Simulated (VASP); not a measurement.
Si16C15 (a cell with a defect), 31 atoms in the cell. The cell holds a defect, 31 atoms: a = 6.188 Å, b = 6.188 Å, c = 10.129 Å, α = 90.00°, β = 90.00°, γ = 120.00°. 

| Item | Value |
| --- | --- |
| Program | VASP 6.6.1 |
| Task | single point |
| Functional | PBE |
| Potentials or basis | VASP PAW PBE potentials, release 64 (Si, C) |
| Cutoff | 520 eV |
| k mesh | 1 × 1 × 1 |
| Occupations | fermi-dirac, width 0.01 eV |
| Spin | collinear spin |
| Fixed moment | 1 μB |
| Dipole correction | no |
| Charge | 1 |
| Further INCAR settings | LREAL = Auto; ALGO = Normal; EDIFF = 1e-06; NBANDS = 87; NELECT = 123.0 |

Potentials or basis: VASP PAW PBE potentials, release 64 (Si, C).

The run is started by

```sh
$ cat potpaw_PBE.64/Si/POTCAR potpaw_PBE.64/C/POTCAR > POTCAR
$ mpirun -np 1 vasp_gam > vasp.out
```

Hardware: 1 thread of Intel(R) Xeon(R) Processor (Emerald Rapids), with other jobs on the host.

Estimate the wall time of this run.

Wall time 2.9 min on 1 thread of Intel(R) Xeon(R) Processor (Emerald Rapids), on a shared host, peak memory 0.53 GiB. Counts: scf iterations 16, k points 1.
